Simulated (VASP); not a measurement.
# PbF2 (Aea2) in VASP: notebook, part 2 of 3

VASP 6.6.1. The steps go on from the part before.

## 3. Single point, PBEsol

This run uses another cell than the first one, of 18.15 Å³/atom.

The input, INCAR:

```
PREC = Accurate
ENCUT = 520
EDIFF = 1E-7
ISMEAR = 0
SIGMA = 0.01
LREAL = F
LASPH = T
NELM = 100
ALGO = Normal
ISIF = 2
LWAVE = F
LCHARG = F
GGA = PS
NBANDS = 37
```

The input, KPOINTS:

```
Automatic mesh
0
Gamma
  4 6 6
```

The input, POSCAR:

```
PbF2
1.0
    6.0240560000      0.0000000000      0.0000000000
    0.0000000000      3.0020500000      3.0112850000
    0.0000000000     -3.0020500000      3.0112850000
Pb F
2 4
Direct
    0.5000000000      0.9774790000      0.9774790000
    0.0000000000      0.4774790000      0.4774790000
    0.7647730000      0.9736080000      0.4586660000
    0.2352270000      0.4586660000      0.9736080000
    0.7352270000      0.4736080000      0.9586660000
    0.2647730000      0.9586660000      0.4736080000
```

Potentials or basis: VASP PAW PBE potentials, release 64 (Pb_d, F).

On the command line:

```
cat potpaw_PBE.64/Pb_d/POTCAR potpaw_PBE.64/F/POTCAR > POTCAR
mpirun -np 1 vasp_std > vasp.out
```

OUTCAR:

```text
PREC = Accurate
   ENCUT = 520
   EDIFF = 1E-7
   ISMEAR = 0
   LREAL = F
   LASPH = T
   NELM = 100
   ISIF = 2
   GGA = PS

 ion  position               nearest neighbor table
   1  0.500  0.977  0.977-   5 2.54   6 2.54   6 2.57   5 2.57   3 2.59   4 2.59   4 2.72   3 2.72

   2  0.000  0.477  0.477-   3 2.54   4 2.54   4 2.57   3 2.57   5 2.59   6 2.59   5 2.72   6 2.72

   3  0.765  0.974  0.459-   2 2.54   2 2.57   1 2.59   1 2.72
   4  0.235  0.459  0.974-   2 2.54   2 2.57   1 2.59   1 2.72
   5  0.735  0.474  0.959-   1 2.54   1 2.57   2 2.59   2 2.72
   6  0.265  0.959  0.474-   1 2.54   1 2.57   2 2.59   2 2.72

  LATTYP: Found a base centered orthorhombic cell.
 ALAT       =     6.0041000000
 B/A-ratio  =     1.0030762312
 C/A-ratio  =     1.0033237288

  Lattice vectors:

 A1 = (   0.0000000000,   3.0020500000,  -3.0112850000)
 A2 = (   0.0000000000,   3.0020500000,   3.0112850000)
 A3 = (   6.0240560000,   0.0000000000,   0.0000000000)

Analysis of symmetry for initial positions (statically):
=====================================================================
 Subroutine PRICEL returns:
 Original cell was already a primitive cell.

 Routine SETGRP: Setting up the symmetry group for a
 base centered orthorhombic supercell.

 Subroutine GETGRP returns: Found  4 space group operations
 (whereof  2 operations were pure point group operations)
 out of a pool of  8 trial point group operations.

The static configuration has the point symmetry C_2 .
 The point group associated with its full space group is C_2v.

Analysis of symmetry for dynamics (positions and initial velocities):
=====================================================================
 Subroutine PRICEL returns:
 Original cell was already a primitive cell.

 Routine SETGRP: Setting up the symmetry group for a
 base centered orthorhombic supercell.

 Subroutine GETGRP returns: Found  4 space group operations
 (whereof  2 operations were pure point group operations)
 out of a pool of  8 trial point group operations.

[... 133 lines left out ...]
   LORBIT       =      0    0 simple, 1 ext, 2 COOP (PROOUT), +10 PAW based schemes
   GGA     = PS    functional components
   LHFCALC =     F    Hartree Fock is set to
   AEXX    =    0.0000 exact exchange contribution
   IVDW    =     0    specifies the selected vdW correction
   LEPSILON=     F    determine dielectric tensor
   LRPA    =     F    only Hartree local field effects (RPA)
 non-spin polarized calculation
 Gauss-broadening in eV      SIGMA  =   0.01
  energy-cutoff  :      520.00
  volume of cell :      108.92
 maximum number of plane-waves:      2958
 NGX is ok and might be reduce to    48

 number of electron      56.0000004 magnetization

 Free energy of the ion-electron system (eV)
  ---------------------------------------------------
  ext. energy  EPLUGINS =         0.00000000
  ---------------------------------------------------
  free energy    TOTEN  =       -29.78299433 eV

  energy without entropy =      -29.78299433  energy(sigma->0) =      -29.78299433

 E-fermi :   1.3198     XC(G=0):  -9.4271

 val. band max:        1.2372685213   @ k =   0.5000   0.5000   0.5000
 cond. band min:       5.5228621954   @ k =   0.0000   0.0000   0.0000
 fundamental gap:      4.2855936741
 Fermi energy:         1.3197938713

 k-point     1 :       0.0000    0.0000    0.0000
  band No.  band energies     occupation
      1     -19.4340      2.00000
      2     -19.1838      2.00000
      3     -19.0850      2.00000
      4     -18.8795      2.00000
      5     -13.1128      2.00000
      6     -13.1118      2.00000
[... 949 lines left out ...]
     36      12.8912      0.00000
     37      14.7419      0.00000

 [... further k-points ...]

------------------------ aborting loop because EDIFF is reached ----------------------------------------

  FORCE on cell =-STRESS in cart. coord.  units (eV):
  Direction    XX          YY          ZZ          XY          YZ          ZX
  --------------------------------------------------------------------------------------
  -------------------------------------------------------------------------------------
  Total       -2.6631028     -2.5864855     -2.6570261      0.0000000      0.0000000      0.0000000
  in kB      -39.1750652    -38.0480019    -39.0856764      0.0000000      0.0000000      0.0000000
  external PRESSURE =     -38.7695812 kB  Pullay stress =       0.0000000 kB

 VOLUME and BASIS-vectors are now :
 -----------------------------------------------------------------------------
  energy-cutoff  :      520.00
  volume of cell :      108.92
      direct lattice vectors                 reciprocal lattice vectors
     6.024056000  0.000000000  0.000000000     0.166001113  0.000000000  0.000000000
     0.000000000  3.002050000  3.011285000     0.000000000  0.166552856  0.166042072
     0.000000000 -3.002050000  3.011285000     0.000000000 -0.166552856  0.166042072

 POSITION                                       TOTAL-FORCE (eV/Angst)
 -----------------------------------------------------------------------------------
      3.01203      0.00000      5.88694         0.000000     -0.000000     -0.023034
      0.00000      0.00000      2.87565         0.000000     -0.000000     -0.023034
      4.60704      1.54588      4.31299        -0.034792     -0.033769      0.011517
      1.41702     -1.54588      4.31299         0.034792      0.033769      0.011517
      4.42905     -1.45617      4.31299         0.034792     -0.033769      0.011517
      1.59501      1.45617      4.31299        -0.034792      0.033769      0.011517
 -----------------------------------------------------------------------------------
    total drift:                                0.000000     -0.000001      0.003281

  FREE ENERGIE OF THE ION-ELECTRON SYSTEM (eV)
  ---------------------------------------------------
  free  energy   TOTEN  =       -29.7829943348 eV

  energy  without entropy=      -29.7829943348  energy(sigma->0) =      -29.78299433
```

stdout:

```text
POSCAR found type information on POSCAR PbF
 POSCAR found :  2 types and       6 ions
 scaLAPACK will be used
 -----------------------------------------------------------------------------
|                                                                             |
|                                                                             |
|     You enforced a specific xc type in the INCAR file but a different       |
|     I HOPE YOU KNOW WHAT YOU ARE DOING!                                     |
|                                                                             |
 -----------------------------------------------------------------------------

 LDA part: xc-table for (Slater+PW92), standard interpolation
 POSCAR, INCAR and KPOINTS ok, starting setup
 FFT: planning ... GRIDC
 FFT: planning ... GRID_SOFT
 FFT: planning ... GRID
 WAVECAR not read
 entering main loop
```

Run time: 88 s. Hardware: 1 thread of Intel Xeon Platinum 8488C (Sapphire Rapids), shared host; peak memory 0.28 GiB.

What came out:

```
Free energy            : -29.7830 eV
Pressure               : -3.9 GPa
Largest force          : 0.050 eV/Å
Band gap on the k mesh : 4.29 eV
```

Forces on the atoms (eV/Å):
```
Pb   0.000  0.000 -0.023
Pb   0.000  0.000 -0.023
F   -0.035 -0.034  0.012
F    0.035  0.034  0.012
F    0.035 -0.034  0.012
F   -0.035  0.034  0.012
```

Stress tensor (GPa, compression positive):
```
-3.92  0.00  0.00
 0.00 -3.80  0.00
 0.00  0.00 -3.91
```

Caveat: the cell stands under tension; the PAW data sets were made with another functional, which shifts forces and pressure a little; spin-orbit coupling is left out, which moves the levels of the heavy elements.

(Part 2 of 3 ends here.)
